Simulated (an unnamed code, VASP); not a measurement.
MgS: VASP beside the unnamed code

```
S Mg
1.0
     0.00000    2.60165    2.60165
     2.60165    0.00000    2.60165
     2.60165    2.60165    0.00000
S Mg
1 1
Cartesian
  2.6362 2.6247 2.6092
  -0.0517 0.0080 0.0170
```

Change from the starting cell: atoms moved at random, drawn with an rms of 0.05 Å.

Alike in both runs: task single point; functional PBE; k mesh 9 × 9 × 9; occupations fermi-dirac, width 0.05 eV; no spin polarisation.

|  | VASP | unnamed code |
| --- | --- | --- |
| version | VASP 6.6.1 | unnamed code |
| potentials or method | VASP PAW PBE potentials, release 64 (S, Mg) | unnamed-code PAW soft_1 |
| plane-wave cutoff (eV) | 600 | 420 |
| valence electrons in the cell | 8 | 16 |

|  | VASP | unnamed code | unnamed code less VASP |
| --- | --- | --- | --- |
| gap on the k mesh at the Fermi level (eV) | 2.91 | 2.92 | +0.013 |
| least direct gap on the mesh (eV) | 3.71 | 3.72 | +0.011 |
| pressure (GPa) | 1.1 | 1.4 | +0.28 |
| traceless stress, the component that is largest in VASP (GPa) | 0.61 | 0.60 | -0.001 |
| rms of the force components (eV/Å) | 0.148 | 0.148 | -0.0002 |

Atom by atom the forces differ by 0.000 eV/Å (rms over components). With one functional, cell and mesh, what is left measures potentials, basis and numerics. VASP's potentials hold 8 valence electrons a cell and the unnamed code's 16, so a difference there can come from the potentials and not from the codes.

Noted on the unnamed code's run: odd divisions of the mesh miss points on the zone boundary, where band edges often lie, so the gap on the mesh can be too wide.

Cost of the runs:

|  | VASP | unnamed code |
| --- | --- | --- |
| wall time | not given | 8.3 s |
| run on | 1 core | 1 thread |
| processor | Intel Xeon 8259CL | Intel Xeon at 2.3 GHz |
| launch command | `mpirun -np 1 vasp_std > vasp.out` | `dft run input.yaml --threads 1 --pin off --max-ram 3584MiB --backend cpu --events-out ev --progress --plain --runs-dir out` |

Each run was timed once on a shared host, so it is rough. A time includes anything else that the run computed. The unnamed code was a development build. These times show the scale of the cost.
